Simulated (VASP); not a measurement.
# MgS (Imm2) in VASP: notebook

The runs below take MgS through single point, with PBEsol.

All numbers are computed with VASP 6.6.1; they aren't measurements. Logs are shortened: lines on timing, memory, paths and dates and some standing lists are left out, and cuts for length are marked.

## (1) The cell of the first run

Symmetry: Imm2, No. 44, orthorhombic system. Conventional cell: a = 3.909 Å, b = 4.097 Å, c = 5.794 Å, α = 90.00°, β = 90.00°, γ = 90.00°. Mg (site symmetry mm2) has 4 S at 2.46 to 2.48 Å within 3.2 Å. S (site symmetry mm2) has 4 Mg at 2.46 to 2.48 Å within 3.2 Å.

## (2) Single point, PBEsol

Contents of INCAR:

```
SYSTEM = MgS
ALGO = Normal
EDIFF = 1E-6
ENCUT = 600
GGA = PS
GGA_COMPAT = .False.
ISIF = 2
ISMEAR = 0
LASPH = .True.
LCHARG = .False.
LREAL = .False.
LWAVE = .False.
NBANDS = 16
NELM = 120
PREC = Accurate
SIGMA = 0.02
```

Contents of KPOINTS:

```
k-points
0
Gamma
  6 4 6
  0 0 0
```

Contents of POSCAR:

```
MgS
1.0
    4.0971219928      0.0000000000      0.0000000000
    0.0000000000      5.7942055550      0.0000000000
    0.0000000000      0.0000000000      3.9094321804
Mg S
2 2
Direct
    0.0000000000      0.0040880260      0.0000000000
    0.5000000000      0.5040880260      0.5000000000
    0.5000000000      0.2459119740      0.0000000000
    0.0000000000      0.7459119740      0.5000000000
```

Potentials or basis: VASP PAW PBE potentials, release 64 (Mg, S).

Command:

```bash
$ cat potpaw_PBE.64/Mg/POTCAR potpaw_PBE.64/S/POTCAR > POTCAR
$ mpirun -np 1 vasp_std > vasp.out
```

OUTCAR:

```text
SYSTEM = MgS
   EDIFF = 1E-6
   ENCUT = 600
   GGA = PS
   ISIF = 2
   ISMEAR = 0
   LASPH = .True.
   LREAL = .False.
   NELM = 120
   PREC = Accurate

 ion  position               nearest neighbor table
   1  0.000  0.004  0.000-   4 2.46   4 2.46   3 2.48   3 2.48
   2  0.500  0.504  0.500-   3 2.46   3 2.46   4 2.48   4 2.48
   3  0.500  0.246  0.000-   2 2.46   2 2.46   1 2.48   1 2.48
   4  0.000  0.746  0.500-   1 2.46   1 2.46   2 2.48   2 2.48

  LATTYP: Found a simple orthorhombic cell.
 ALAT       =     3.9094321804
 B/A-ratio  =     1.0480094816
 C/A-ratio  =     1.4821092393

  Lattice vectors:

 A1 = (   0.0000000000,   0.0000000000,   3.9094321804)
 A2 = (   4.0971219928,   0.0000000000,   0.0000000000)
 A3 = (   0.0000000000,   5.7942055550,   0.0000000000)

Analysis of symmetry for initial positions (statically):
=====================================================================
 Subroutine PRICEL returns following result:

  LATTYP: Found a body centered orthorhombic cell.
 ALAT       =     3.9094321804
 B/A-ratio  =     1.0480094816
 C/A-ratio  =     1.4821092393

  Lattice vectors:

 A1 = (  -2.0485609964,  -2.8971027775,  -1.9547160902)
 A2 = (   2.0485609964,  -2.8971027775,   1.9547160902)
 A3 = (  -2.0485609964,   2.8971027775,   1.9547160902)

   2 primitive cells build up your supercell.

 Routine SETGRP: Setting up the symmetry group for a
 simple orthorhombic supercell.

 Subroutine GETGRP returns: Found  4 space group operations
 (whereof  4 operations were pure point group operations)
 out of a pool of  8 trial point group operations.

The static configuration has the point symmetry C_2v.

Analysis of symmetry for dynamics (positions and initial velocities):
=====================================================================
 Subroutine PRICEL returns following result:

  LATTYP: Found a body centered orthorhombic cell.
 ALAT       =     3.9094321804
 B/A-ratio  =     1.0480094816
 C/A-ratio  =     1.4821092393

  Lattice vectors:

 A1 = (  -2.0485609964,  -2.8971027775,  -1.9547160902)
 A2 = (   2.0485609964,  -2.8971027775,   1.9547160902)
 A3 = (  -2.0485609964,   2.8971027775,   1.9547160902)

   2 primitive cells build up your supercell.

 Routine SETGRP: Setting up the symmetry group for a
 simple orthorhombic supercell.

 Subroutine GETGRP returns: Found  4 space group operations
 (whereof  4 operations were pure point group operations)
 out of a pool of  8 trial point group operations.

The dynamic configuration has the point symmetry C_2v.

 Subroutine INISYM returns: Found  4 space group operations
 (whereof  4 operations are pure point group operations),
 and found     2 'primitive' translations

----------------------------------------------------------------------------------------

                                     Primitive cell

  volume of cell :      46.4041

  direct lattice vectors                    reciprocal lattice vectors
    -2.048560996 -2.897102777 -1.954716090    -0.244073767 -0.172586214  0.000000000
     2.048560996 -2.897102778  1.954716090    -0.000000000 -0.172586214  0.255791622
    -2.048560996  2.897102778  1.954716090    -0.244073767  0.000000000  0.255791622

  length of vectors
     4.051014892  4.051014892  4.051014892     0.298928094  0.308569855  0.353555311

  position of ions in fractional coordinates (direct lattice)
     0.995911974  0.995911974  0.000000000
     0.254088026  0.754088026  0.500000000

  ion indices of the primitive-cell ions
   primitive index   ion index
                 1           1
                 2           3

----------------------------------------------------------------------------------------

 KPOINTS: k-points

Automatic generation of k-mesh.
 Grid dimensions read from file:
 generate k-points for:    6    4    6

 Generating k-lattice:

  Cartesian coordinates                     Fractional coordinates (reciprocal lattice)
     0.040678961  0.000000000  0.000000000     0.166666667  0.000000000  0.000000000
     0.000000000  0.043146554  0.000000000     0.000000000  0.250000000  0.000000000
     0.000000000  0.000000000  0.042631937     0.000000000  0.000000000  0.166666667

  Length of vectors
     0.040678961  0.043146554  0.042631937

  Shift w.r.t. Gamma in fractional coordinates (k-lattice)
     0.000000000  0.000000000  0.000000000

 Subroutine IBZKPT returns following result:
 ===========================================

 Found     48 irreducible k-points:

 Following reciprocal coordinates:
            Coordinates               Weight
  0.000000  0.000000  0.000000      1.000000
  0.166667  0.000000  0.000000      2.000000
  0.333333  0.000000  0.000000      2.000000
  0.500000  0.000000  0.000000      1.000000
  0.000000  0.250000  0.000000      2.000000
  0.166667  0.250000  0.000000      4.000000
[... 16 lines left out ...]
  0.333333  0.500000  0.166667      4.000000
  0.500000  0.500000  0.166667      2.000000
 [... further k-points ...]
   k-points           NKPTS =     48   k-points in BZ     NKDIM =     48   number of bands    NBANDS=     16
   number of dos      NEDOS =    301   number of ions     NIONS =      4
   total plane-waves  NPLWV =  55296
   dimension x,y,z NGX =    36 NGY =   48 NGZ =   32
   dimension x,y,z NGXF=    72 NGYF=   96 NGZF=   64
   ions per type =               2   2
   NGX,Y,Z   is equivalent  to a cutoff of  14.61, 13.77, 13.61 a.u.
   NGXF,Y,Z  is equivalent  to a cutoff of  29.21, 27.54, 27.22 a.u.
 SYSTEM =  MgS
   PREC   = accura    normal or accurate (medium, high low for compatibility)
   ISTART =      0    job   : 0-new  1-cont  2-samecut
   ICHARG =      2    charge: 1-file 2-atom 10-const
   ISPIN  =      1    spin polarized calculation?
   LNONCOLLINEAR =      F non collinear calculations
   LSORBIT =      F    spin-orbit coupling
   LASPH  =      T    aspherical Exc in radial PAW
   ENCUT  =  600.0 eV  44.10 Ry    6.64 a.u.   8.18 11.57  7.81*2*pi/ulx,y,z
   NELM   =    120;   NELMIN=  2; NELMDL= -5     # of ELM steps
   EDIFF  = 0.1E-05   stopping-criterion for ELM
   LREAL  =      F    real-space projection
   EDIFFG = 0.1E-04   stopping-criterion for IOM
   NSW    =      0    number of steps for IOM
   IBRION =     -1    ionic relax: 0-MD 1-quasi-New 2-CG
   NFREE  =      0    steps in history (QN), initial steepest desc. (CG)
   ISIF   =      2    stress and relaxation
   ISYM   =      2    0-nonsym 1-usesym 2-fastsym
   POTIM  = 0.5000    time-step for ionic-motion
   TEBEG  =    0.0;   TEEND  =   0.0 temperature during run
   PSTRESS=    0.0 pullay stress
   NELECT =      16.0000    total number of electrons
   NUPDOWN=      -1.0000    fix difference up-down
   EMIN   =  10.00;   EMAX   =-10.00  energy-range for DOS
   EFERMI =   0.00;   METHOD = LEGACY
   ISMEAR =     0;   SIGMA  =   0.02  broadening in eV -4-tet -1-fermi 0-gaus
   EFERMI_NEDOS =   21; number of points for ismear=-14 and -15
   IALGO  =     38    algorithm
   IMIX   =      4    mixing-type and parameters
     AMIX     =   0.40;   BMIX     =  1.00
     AMIX_MAG =   1.60;   BMIX_MAG =  1.00
  volume/ion in A,a.u.               =      23.20       156.58
  Fermi-wavevector in a.u.,A,eV,Ry     =   0.911142  1.721808 11.295278  0.830179
  Thomas-Fermi vector in A             =   2.035387
   LORBIT       =      0    0 simple, 1 ext, 2 COOP (PROOUT), +10 PAW based schemes
   GGA     = PS    functional components
   LHFCALC =     F    Hartree Fock is set to
   AEXX    =    0.0000 exact exchange contribution
   IVDW    =     0    specifies the selected vdW correction
   LEPSILON=     F    determine dielectric tensor
   LRPA    =     F    only Hartree local field effects (RPA)
 non-spin polarized calculation
 Gauss-broadening in eV      SIGMA  =   0.02
  energy-cutoff  :      600.00
  volume of cell :       92.81
 maximum number of plane-waves:      3116
 NGX is ok and might be reduce to    36

 number of electron      16.0000001 magnetization

 Free energy of the ion-electron system (eV)
  ---------------------------------------------------
  ext. energy  EPLUGINS =         0.00000000
  ---------------------------------------------------
  free energy    TOTEN  =       -17.80115511 eV

  energy without entropy =      -17.80115511  energy(sigma->0) =      -17.80115511

 E-fermi :   1.1338     XC(G=0):  -8.4923

 val. band max:        1.0361341637   @ k =   0.0000   0.0000   0.0000
 cond. band min:       4.0289273886   @ k =   0.0000   0.0000   0.0000
 fundamental gap:      2.9927932249
 Fermi energy:         1.1337723435

 k-point     1 :       0.0000    0.0000    0.0000
  band No.  band energies     occupation
      1     -10.3267      2.00000
      2      -9.4799      2.00000
      3      -1.9937      2.00000
      4      -0.2729      2.00000
      5       0.1269      2.00000
      6       0.7603      2.00000
[... 8 lines left out ...]
     15      11.3980      0.00000
     16      11.4975      0.00000

 k-point     2 :       0.1667    0.0000    0.0000
  band No.  band energies     occupation
      1     -10.2321      2.00000
      2      -9.4839      2.00000
      3      -1.8416      2.00000
      4      -0.7263      2.00000
      5       0.0504      2.00000
      6       0.2170      2.00000
[... 8 lines left out ...]
     15      10.7264      0.00000
     16      11.0077      0.00000

 k-point     3 :       0.3333    0.0000    0.0000
  band No.  band energies     occupation
      1      -9.9901      2.00000
      2      -9.5394      2.00000
      3      -1.5884      2.00000
      4      -1.1608      2.00000
      5      -0.9913      2.00000
      6       0.1066      2.00000
[... 8 lines left out ...]
     15       9.5492      0.00000
     16      10.3679      0.00000
[... 362 lines left out ...]
 k-point    23 :       0.3333    0.5000    0.1667
  band No.  band energies     occupation
      1      -9.6965      2.00000
      2      -9.6965      2.00000
      3      -1.8352      2.00000
      4      -1.8352      2.00000
      5      -0.0815      2.00000
      6      -0.0815      2.00000
[... 8 lines left out ...]
     15       9.1033      0.00000
     16       9.1033      0.00000

 k-point    24 :       0.5000    0.5000    0.1667
  band No.  band energies     occupation
      1      -9.6370      2.00000
      2      -9.6370      2.00000
      3      -2.1084      2.00000
      4      -2.1084      2.00000
      5       0.1344      2.00000
      6       0.1344      2.00000
[... 8 lines left out ...]
     15       9.6067      0.00000
     16       9.6067      0.00000

 [... further k-points ...]

------------------------ aborting loop because EDIFF is reached ----------------------------------------

  FORCE on cell =-STRESS in cart. coord.  units (eV):
  Direction    XX          YY          ZZ          XY          YZ          ZX
  --------------------------------------------------------------------------------------
  -------------------------------------------------------------------------------------
  Total       -1.6484995     -1.1981410     -0.0374076      0.0000000      0.0000000      0.0000000
  in kB      -28.4585603    -20.6838808     -0.6457795      0.0000000      0.0000000      0.0000000
  external PRESSURE =     -16.5960735 kB  Pullay stress =       0.0000000 kB

 VOLUME and BASIS-vectors are now :
 -----------------------------------------------------------------------------
  energy-cutoff  :      600.00
  volume of cell :       92.81
      direct lattice vectors                 reciprocal lattice vectors
     4.097121993  0.000000000  0.000000000     0.244073767  0.000000000  0.000000000
     0.000000000  5.794205555  0.000000000     0.000000000  0.172586214  0.000000000
     0.000000000  0.000000000  3.909432180     0.000000000  0.000000000  0.255791622

 POSITION                                       TOTAL-FORCE (eV/Angst)
 -----------------------------------------------------------------------------------
      0.00000      0.02369      0.00000        -0.000000     -0.000744      0.000000
      2.04856      2.92079      1.95472        -0.000000     -0.000744      0.000000
      2.04856      1.42486      0.00000         0.000000      0.000744     -0.000000
      0.00000      4.32197      1.95472         0.000000      0.000744     -0.000000
 -----------------------------------------------------------------------------------
    total drift:                                0.000000     -0.000772      0.000000

  FREE ENERGIE OF THE ION-ELECTRON SYSTEM (eV)
  ---------------------------------------------------
  free  energy   TOTEN  =       -17.8011551084 eV

  energy  without entropy=      -17.8011551084  energy(sigma->0) =      -17.80115511
```

Run time: 68 s. Hardware: 1 thread of Intel Xeon 8481C, shared host; peak memory 0.27 GiB.

What came out:

```yaml
Free_energy: -17.8012 eV
Pressure: -1.7 GPa
Band_gap_on_the_k_mesh: 2.99 eV
```

Stress tensor (GPa, compression positive):
```
-2.85  0.00  0.00
 0.00 -2.07  0.00
 0.00  0.00 -0.06
```

Caveat: the PAW data sets were made with another functional, which shifts forces and pressure a little.

## (3) Single point, PBEsol

This run uses another cell than the first one, of 23.25 Å³/atom.

Contents of INCAR:

```
ALGO = Normal
EDIFF = 1E-6
ENCUT = 600
GGA = PS
GGA_COMPAT = False
ISIF = 2
ISMEAR = 0
LASPH = True
LCHARG = False
LREAL = False
LWAVE = False
NBANDS = 16
NELM = 120
PREC = Accurate
SIGMA = 0.02
```

Contents of KPOINTS:

```
k-points
0
Gamma
  6 4 6
```

Contents of POSCAR:

```
MgS
1.0
    4.0971219928      0.0000000000      0.0000000000
    0.0000000000      5.7942055550      0.0000000000
    0.0000000000      0.0000000000      3.9173384956
Mg S
2 2
Direct
    0.0000000000      0.0000000000      0.0000000000
    0.5000000000      0.5000000000      0.4999970000
    0.5000000000      0.2500000000      0.0000000000
    0.0000000000      0.7500000000      0.4999970000
```

Potentials or basis: VASP PAW PBE potentials, release 64 (Mg, S).

Command:

```bash
$ cat potpaw_PBE.64/Mg/POTCAR potpaw_PBE.64/S/POTCAR > POTCAR
$ mpirun -np 1 vasp_std > vasp.out
```

Wall time 76 s (1 thread of Intel Xeon (Emerald Rapids), shared host); peak memory 0.27 GiB.

Results (log left out):

* Free energy: -17.7904 eV
* Pressure: -1.6 GPa
* Largest force: 0.237 eV/Å
* Band gap on the k mesh: 3.06 eV

Forces on the atoms (eV/Å):
```
Mg   0.000  0.237  0.000
Mg   0.000  0.237  0.000
S    0.000 -0.237  0.000
S    0.000 -0.237  0.000
```

Stress tensor (GPa, compression positive):
```
-3.58  0.00  0.00
 0.00 -1.97  0.00
 0.00  0.00  0.71
```

Levels at points of the mesh, in eV from the valence-band top:
```
           k point  band 4  band 5  band 6  band 7  band 8  band 9  band 10  band 11  band 12  band 13
(0.00, 0.00, 0.00)   -1.19   -0.90   -0.15   -0.15    0.00    3.06     3.64     5.56     7.42     7.72
(0.50, 0.00, 0.00)   -2.50   -1.56   -1.56   -0.30   -0.30    6.31     6.31     6.53     6.53     7.56
(0.00, 0.50, 0.00)   -1.89   -0.73   -0.73   -0.49   -0.49    4.79     4.79     6.37     6.37     7.93
(0.50, 0.50, 0.00)   -3.22   -0.45   -0.45   -0.29   -0.29    4.87     4.87     7.27     7.27     7.79
(0.00, 0.00, 0.50)   -2.56   -1.49   -1.49   -0.45   -0.45    6.06     6.06     6.44     6.44     7.56
(0.50, 0.00, 0.50)   -2.85   -1.15   -1.15   -1.15   -1.15    3.61     3.61     5.36     5.36    10.69
(0.00, 0.50, 0.50)   -3.19   -0.52   -0.52   -0.43   -0.43    4.72     4.72     7.26     7.26     7.35
(0.50, 0.50, 0.50)   -2.38   -1.89   -1.89   -1.42   -1.42    5.18     5.18     7.55     7.55     7.86
```

Caveat: the PAW data sets were made with another functional, which shifts forces and pressure a little.

## (4) Single point, PBEsol

This run uses another cell than the first one, of 23.25 Å³/atom.

Contents of INCAR:

```
SYSTEM = MgS
PREC = Accurate ; ENCUT = 600
EDIFF = 1E-6 ; ISMEAR = 0
SIGMA = 0.1 ; LREAL = .FALSE.
LASPH = .TRUE. ; NELM = 120
ALGO = Normal ; ISIF = 2
LWAVE = .FALSE. ; LCHARG = .FALSE.
GGA = PS ; NBANDS = 16
GGA_COMPAT = .FALSE.
```

Contents of KPOINTS:

```
regular mesh
0
G
  4 4 6
  0 0 0
```

POSCAR is that of step 3.

Command:

```bash
$ cat potpaw_PBE.64/Mg/POTCAR potpaw_PBE.64/S/POTCAR > POTCAR
$ mpirun -np 1 vasp_std > vasp.out
```

It took 25 s on 1 thread of Intel Xeon 8481C, shared host; peak memory 0.25 GiB.

Results (log left out):

* Free energy: -17.7860 eV
* Pressure: -1.6 GPa
* Largest force: 0.238 eV/Å
* Band gap on the k mesh: 3.06 eV

Forces on the atoms (eV/Å):
```
Mg   0.000  0.238  0.000
Mg   0.000  0.238  0.000
S    0.000 -0.238  0.000
S    0.000 -0.238  0.000
```

Stress tensor (GPa, compression positive):
```
-3.51  0.00  0.00
 0.00 -2.00  0.00
 0.00  0.00  0.71
```

Levels at points of the mesh, in eV from the valence-band top:
```
           k point  band 4  band 5  band 6  band 7  band 8  band 9  band 10  band 11  band 12  band 13
(0.00, 0.00, 0.00)   -1.19   -0.90   -0.15   -0.15    0.00    3.06     3.64     5.55     7.42     7.72
(0.50, 0.00, 0.00)   -2.50   -1.56   -1.56   -0.30   -0.30    6.31     6.31     6.53     6.53     7.56
(0.00, 0.50, 0.00)   -1.89   -0.73   -0.73   -0.49   -0.49    4.79     4.79     6.36     6.36     7.93
(0.50, 0.50, 0.00)   -3.22   -0.45   -0.45   -0.29   -0.29    4.87     4.87     7.27     7.27     7.79
(0.00, 0.00, 0.50)   -2.56   -1.49   -1.49   -0.45   -0.45    6.05     6.05     6.43     6.43     7.56
(0.50, 0.00, 0.50)   -2.85   -1.15   -1.15   -1.15   -1.15    3.61     3.61     5.36     5.36    10.69
(0.00, 0.50, 0.50)   -3.19   -0.52   -0.52   -0.43   -0.43    4.72     4.72     7.25     7.25     7.35
(0.50, 0.50, 0.50)   -2.38   -1.89   -1.89   -1.42   -1.42    5.18     5.18     7.55     7.55     7.85
```

Caveat: the PAW data sets were made with another functional, which shifts forces and pressure a little.

## (5) Overview

```csv
cell,k mesh,smearing,gap on the mesh (eV),pressure (GPa),largest force (eV/Å)
"a = 4.097, b = 5.794, c = 3.909 Å, 4 atoms, atomic positions A",6 × 4 × 6,gaussian 0.02 eV,2.99,-1.7,-
"a = 4.097, b = 5.794, c = 3.917 Å, 4 atoms, atomic positions B",6 × 4 × 6,gaussian 0.02 eV,3.06,-1.6,0.24
"a = 4.097, b = 5.794, c = 3.917 Å, 4 atoms, atomic positions B",4 × 4 × 6,gaussian 0.1 eV,3.06,-1.6,0.24
```

Alike in all rows: task single point; level PBEsol; potentials or basis VASP PAW PBE potentials, release 64 (Mg, S); no spin polarisation; cutoff (eV) 600.

Caveats: the PAW data sets were made with another functional, which shifts forces and pressure a little.

Absolute energies hang on the potentials; compare differences alone.
